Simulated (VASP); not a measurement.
# MgO (I4/mmm) in VASP: single point with r2SCAN

Aim: the single point of MgO with r2SCAN.

Everything below comes from runs of VASP 6.6.1. Logs are shortened: lines on timing, memory, paths and dates and some standing lists are left out, and cuts for length are marked.

## Step 1: The cell of the first run

It takes space group I4/mmm (No. 139, tetragonal). Conventional cell: a = 2.973 Å, b = 2.973 Å, c = 4.835 Å, α = 90.00°, β = 90.00°, γ = 90.00°. Mg (site symmetry 4/mmm) has 6 O at 2.10 to 2.42 Å within 2.8 Å. O (site symmetry 4/mmm) has 6 Mg at 2.10 to 2.42 Å within 2.8 Å.

## Step 2: Single point, r2SCAN (strain +0.1500 x Voigt [0, 1, 0, 0, 0, 0])

POSCAR reads:

```
MgO
1.0
    0.0000000000      2.4174249880      2.1021086852
    2.1021086852      0.0000000000      2.1021086852
    2.1021086852      2.4174249880      0.0000000000
Mg O
1 1
Direct
    0.0000000000      0.0000000000      0.0000000000
    0.5000000000      0.5000000000      0.5000000000
```

INCAR.step1 reads:

```
  ALGO = Normal
  EDIFF = 1E-5
  ENCUT = 920
  GGA = PE
  GGA_COMPAT = False
  ISMEAR = 0
  LASPH = True
  LCHARG = False
  LREAL = False
  LWAVE = True
  NBANDS = 15
  NELM = 120
  PREC = Accurate
  SIGMA = 0.05
```

INCAR.step2 reads:

```
  ALGO = Normal
  EDIFF = 1E-6
  ENCUT = 920
  GGA_COMPAT = False
  ISIF = 2
  ISMEAR = 0
  ISTART = 1
  LASPH = True
  LCHARG = True
  LELF = True
  LMIXTAU = True
  LREAL = False
  LVHAR = True
  LWAVE = False
  METAGGA = R2SCAN
  NBANDS = 15
  NELM = 120
  PREC = Accurate
  SIGMA = 0.05
```

KPOINTS reads:

```
k-points
0
Gamma
  10 10 10
```

Potentials or basis: VASP PAW PBE potentials, release 64 (Mg_sv, O).

Launch:

```bash
$ cat potpaw_PBE.64/Mg_sv/POTCAR potpaw_PBE.64/O/POTCAR > POTCAR
$ cp INCAR.step1 INCAR
$ mpirun -np 1 vasp_std > vasp.out
$ cp INCAR.step2 INCAR
$ mpirun -np 1 vasp_std > vasp.out
```

OUTCAR:

```text
EDIFF = 1E-6
   ENCUT = 920
   ISIF = 2
   ISMEAR = 0
   ISTART = 1
   LASPH = True
   LREAL = False
   METAGGA = R2SCAN
   NELM = 120
   PREC = Accurate

 ion  position               nearest neighbor table
   1  0.000  0.000  0.000-   2 2.10   2 2.10   2 2.10   2 2.10
   2  0.500  0.500  0.500-   1 2.10   1 2.10   1 2.10   1 2.10

  LATTYP: Found a body centered tetragonal cell.
 ALAT       =     2.9728306122
 C/A-ratio  =     1.6263455967

  Lattice vectors:

 A1 = (   0.0000000000,  -2.4174249880,   2.1021086852)
 A2 = (   0.0000000000,  -2.4174249880,  -2.1021086852)
 A3 = (   2.1021086852,   2.4174249880,   0.0000000000)

Analysis of symmetry for initial positions (statically):
=====================================================================
 Subroutine PRICEL returns:
 Original cell was already a primitive cell.

 Routine SETGRP: Setting up the symmetry group for a
 body centered tetragonal supercell.

 Subroutine GETGRP returns: Found 16 space group operations
 (whereof 16 operations were pure point group operations)
 out of a pool of 16 trial point group operations.

The static configuration has the point symmetry D_4h.

Analysis of symmetry for dynamics (positions and initial velocities):
=====================================================================
 Subroutine PRICEL returns:
 Original cell was already a primitive cell.

 Routine SETGRP: Setting up the symmetry group for a
 body centered tetragonal supercell.

 Subroutine GETGRP returns: Found 16 space group operations
 (whereof 16 operations were pure point group operations)
 out of a pool of 16 trial point group operations.

The dynamic configuration has the point symmetry D_4h.

 Subroutine INISYM returns: Found 16 space group operations
 (whereof 16 operations are pure point group operations),
 and found     1 'primitive' translations

----------------------------------------------------------------------------------------

                                     Primitive cell

  volume of cell :      21.3645

  direct lattice vectors                    reciprocal lattice vectors
     0.000000000  2.417424988  2.102108685    -0.237856398  0.206831650  0.237856398
     2.102108685  0.000000000  2.102108685     0.237856398 -0.206831650  0.237856398
     2.102108685  2.417424988  0.000000000     0.237856398  0.206831650 -0.237856398

  length of vectors
     3.203561221  2.972830612  3.203561221     0.394880569  0.394880569  0.394880569

  position of ions in fractional coordinates (direct lattice)
     0.000000000  0.000000000  0.000000000
     0.500000000  0.500000000  0.500000000

  ion indices of the primitive-cell ions
   primitive index   ion index
                 1           1
                 2           2

----------------------------------------------------------------------------------------

 KPOINTS: k-points

Automatic generation of k-mesh.
 Grid dimensions read from file:
 generate k-points for:   10   10   10

 Generating k-lattice:

  Cartesian coordinates                     Fractional coordinates (reciprocal lattice)
    -0.023785640  0.020683165  0.023785640     0.100000000  0.000000000 -0.000000000
     0.023785640 -0.020683165  0.023785640     0.000000000  0.100000000  0.000000000
     0.023785640  0.020683165 -0.023785640    -0.000000000  0.000000000  0.100000000

  Length of vectors
     0.039488057  0.039488057  0.039488057

  Shift w.r.t. Gamma in fractional coordinates (k-lattice)
     0.000000000  0.000000000  0.000000000

 Subroutine IBZKPT returns following result:
 ===========================================

 Found    102 irreducible k-points:

 Following reciprocal coordinates:
            Coordinates               Weight
  0.000000  0.000000  0.000000      1.000000
  0.100000  0.000000  0.000000      8.000000
  0.200000  0.000000  0.000000      8.000000
  0.300000  0.000000 -0.000000      8.000000
  0.400000  0.000000 -0.000000      8.000000
  0.500000  0.000000  0.000000      4.000000
[... 16 lines left out ...]
  0.300000  0.300000  0.000000      4.000000
  0.400000  0.300000  0.000000     16.000000
 [... further k-points ...]
   k-points           NKPTS =    102   k-points in BZ     NKDIM =    102   number of bands    NBANDS=     15
   number of dos      NEDOS =    301   number of ions     NIONS =      2
   total plane-waves  NPLWV =  30720
   dimension x,y,z NGX =    32 NGY =   30 NGZ =   32
   dimension x,y,z NGXF=    64 NGYF=   60 NGZF=   64
   ions per type =               1   1
   NGX,Y,Z   is equivalent  to a cutoff of  16.61, 16.78, 16.61 a.u.
   NGXF,Y,Z  is equivalent  to a cutoff of  33.21, 33.55, 33.21 a.u.
 SYSTEM =  unknown system
   PREC   = accura    normal or accurate (medium, high low for compatibility)
   ISTART =      1    job   : 0-new  1-cont  2-samecut
   ICHARG =      0    charge: 1-file 2-atom 10-const
   ISPIN  =      1    spin polarized calculation?
   LNONCOLLINEAR =      F non collinear calculations
   LSORBIT =      F    spin-orbit coupling
   LASPH  =      T    aspherical Exc in radial PAW
   ENCUT  =  920.0 eV  67.62 Ry    8.22 a.u.   7.92  7.35  7.92*2*pi/ulx,y,z
   NELM   =    120;   NELMIN=  2; NELMDL=  0     # of ELM steps
   EDIFF  = 0.1E-05   stopping-criterion for ELM
   LREAL  =      F    real-space projection
   EDIFFG = 0.1E-04   stopping-criterion for IOM
   NSW    =      0    number of steps for IOM
   IBRION =     -1    ionic relax: 0-MD 1-quasi-New 2-CG
   NFREE  =      0    steps in history (QN), initial steepest desc. (CG)
   ISIF   =      2    stress and relaxation
   ISYM   =      2    0-nonsym 1-usesym 2-fastsym
   POTIM  = 0.5000    time-step for ionic-motion
   TEBEG  =    0.0;   TEEND  =   0.0 temperature during run
   PSTRESS=    0.0 pullay stress
   NELECT =      16.0000    total number of electrons
   NUPDOWN=      -1.0000    fix difference up-down
   EMIN   =  10.00;   EMAX   =-10.00  energy-range for DOS
   EFERMI =   0.00;   METHOD = LEGACY
   ISMEAR =     0;   SIGMA  =   0.05  broadening in eV -4-tet -1-fermi 0-gaus
   EFERMI_NEDOS =   21; number of points for ismear=-14 and -15
   IALGO  =     38    algorithm
   IMIX   =      4    mixing-type and parameters
     AMIX     =   0.40;   BMIX     =  1.00
     AMIX_MAG =   1.60;   BMIX_MAG =  1.00
  volume/ion in A,a.u.               =      10.68        72.09
  Fermi-wavevector in a.u.,A,eV,Ry     =   1.486678  2.809415 30.071771  2.210213
  Thomas-Fermi vector in A             =   2.599935
   LORBIT       =      0    0 simple, 1 ext, 2 COOP (PROOUT), +10 PAW based schemes
   METAGGA = R2SCAN    functional components
   LHFCALC =     F    Hartree Fock is set to
   AEXX    =    0.0000 exact exchange contribution
   IVDW    =     0    specifies the selected vdW correction
   LEPSILON=     F    determine dielectric tensor
   LRPA    =     F    only Hartree local field effects (RPA)
 non-spin polarized calculation
 Gauss-broadening in eV      SIGMA  =   0.05
  energy-cutoff  :      920.00
  volume of cell :       21.36
 maximum number of plane-waves:      1384
   NGX = 15   NGY = 15   NGZ = 15

 number of electron      16.0000004 magnetization

 Free energy of the ion-electron system (eV)
  ---------------------------------------------------
  ext. energy  EPLUGINS =         0.00000000
  ---------------------------------------------------
  free energy    TOTEN  =       -15.93450041 eV

  energy without entropy =      -15.93450041  energy(sigma->0) =      -15.93450041

 E-fermi :   2.0395     XC(G=0): -11.2856

 val. band max:        1.7133523397   @ k =   0.0000   0.0000   0.0000
 cond. band min:       5.9369933127   @ k =   0.0000   0.0000   0.0000
 fundamental gap:      4.2236409731
 Fermi energy:         2.0395498966

 k-point     1 :       0.0000    0.0000    0.0000
  band No.  band energies     occupation
      1     -73.7828      2.00000
      2     -38.9426      2.00000
      3     -38.8456      2.00000
      4     -38.8456      2.00000
      5     -16.0006      2.00000
      6       1.5026      2.00000
      7       1.5026      2.00000
      8       1.7134      2.00000
      9       5.9370      0.00000
     10      16.9607      0.00000
     11      18.3432      0.00000
     12      18.3432      0.00000
     13      21.2712      0.00000
     14      21.6385      0.00000
     15      22.3244      0.00000

 k-point     2 :       0.1000    0.0000    0.0000
  band No.  band energies     occupation
      1     -73.7824      2.00000
      2     -38.9439      2.00000
      3     -38.8503      2.00000
      4     -38.8455      2.00000
      5     -15.9167      2.00000
      6       0.9622      2.00000
      7       1.4685      2.00000
      8       1.5880      2.00000
      9       6.5455      0.00000
     10      16.5129      0.00000
     11      17.5657      0.00000
     12      18.5811      0.00000
     13      20.5530      0.00000
     14      22.8563      0.00000
     15      24.0511      0.00000

 k-point     3 :       0.2000    0.0000    0.0000
  band No.  band energies     occupation
      1     -73.7813      2.00000
      2     -38.9476      2.00000
      3     -38.8624      2.00000
      4     -38.8453      2.00000
      5     -15.6885      2.00000
      6      -0.1971      2.00000
      7       1.3778      2.00000
      8       1.3808      2.00000
      9       7.7468      0.00000
     10      14.9603      0.00000
     11      17.5313      0.00000
     12      19.1578      0.00000
     13      20.4033      0.00000
     14      23.0013      0.00000
     15      23.4501      0.00000
[... 343 lines left out ...]
 k-point    23 :       0.3000    0.3000    0.0000
  band No.  band energies     occupation
      1     -73.7782      2.00000
      2     -38.9491      2.00000
      3     -38.8786      2.00000
      4     -38.8663      2.00000
      5     -15.1632      2.00000
      6      -1.2100      2.00000
      7       0.3309      2.00000
      8       1.0252      2.00000
      9      10.0589      0.00000
     10      12.5232      0.00000
     11      16.7696      0.00000
     12      17.9229      0.00000
     13      19.6575      0.00000
     14      24.6919      0.00000
     15      27.7076      0.00000

 k-point    24 :       0.4000    0.3000    0.0000
  band No.  band energies     occupation
      1     -73.7773      2.00000
      2     -38.9513      2.00000
      3     -38.8862      2.00000
      4     -38.8685      2.00000
      5     -14.9810      2.00000
      6      -1.5479      2.00000
      7       0.1190      2.00000
      8       0.8163      2.00000
      9      10.8709      0.00000
     10      12.0839      0.00000
     11      15.7822      0.00000
     12      18.1736      0.00000
     13      20.0880      0.00000
     14      25.3586      0.00000
     15      27.4252      0.00000

 [... further k-points ...]

------------------------ aborting loop because EDIFF is reached ----------------------------------------

  FORCE on cell =-STRESS in cart. coord.  units (eV):
  Direction    XX          YY          ZZ          XY          YZ          ZX
  --------------------------------------------------------------------------------------
  -------------------------------------------------------------------------------------
  Total       -1.3335116     -2.5600983     -1.3335116      0.0000000      0.0000000      0.0000000
  in kB     -100.0032344   -191.9879126   -100.0032344      0.0000000      0.0000000      0.0000000
  external PRESSURE =    -130.6647938 kB  Pullay stress =       0.0000000 kB

 VOLUME and BASIS-vectors are now :
 -----------------------------------------------------------------------------
  energy-cutoff  :      920.00
  volume of cell :       21.36
      direct lattice vectors                 reciprocal lattice vectors
     0.000000000  2.417424988  2.102108685    -0.237856398  0.206831650  0.237856398
     2.102108685  0.000000000  2.102108685     0.237856398 -0.206831650  0.237856398
     2.102108685  2.417424988  0.000000000     0.237856398  0.206831650 -0.237856398

 POSITION                                       TOTAL-FORCE (eV/Angst)
 -----------------------------------------------------------------------------------
      0.00000      0.00000      0.00000         0.000000     -0.000000     -0.000000
      2.10211      2.41742      2.10211        -0.000000      0.000000      0.000000
 -----------------------------------------------------------------------------------
    total drift:                                0.000000     -0.000000     -0.000000

  FREE ENERGIE OF THE ION-ELECTRON SYSTEM (eV)
  ---------------------------------------------------
  free  energy   TOTEN  =       -15.9345004109 eV

  energy  without entropy=      -15.9345004109  energy(sigma->0) =      -15.93450041
```

It took 2.1 min on 1 thread of Intel Xeon Platinum 8488C (Sapphire Rapids), shared host; peak memory 0.22 GiB.

Results:

```
Free energy            : -15.9345 eV
Pressure               : -13.1 GPa
Band gap on the k mesh : 4.22 eV
```

Levels at points of the mesh, in eV from the valence-band top:
| k point | band 6 | band 7 | band 8 | band 9 | band 10 | band 11 |
| --- | --- | --- | --- | --- | --- | --- |
| (0.00, 0.00, 0.00) | -0.21 | -0.21 | 0.00 | 4.22 | 15.25 | 16.63 |
| (0.50, 0.00, 0.00) | -4.16 | -0.82 | -0.55 | 7.78 | 12.05 | 15.08 |
| (0.50, 0.50, 0.00) | -3.56 | -1.88 | -1.01 | 9.44 | 9.73 | 13.36 |
| (0.50, 0.00, 0.50) | -3.84 | -0.98 | -0.98 | 9.90 | 10.68 | 11.59 |

Caveat: the cell differs from its parent crystal (strain +0.1500 x Voigt [0, 1, 0, 0, 0, 0]); the stress differs along the axes, from -19 to -10 GPa; the PAW data sets were made with another functional, which shifts forces and pressure a little.
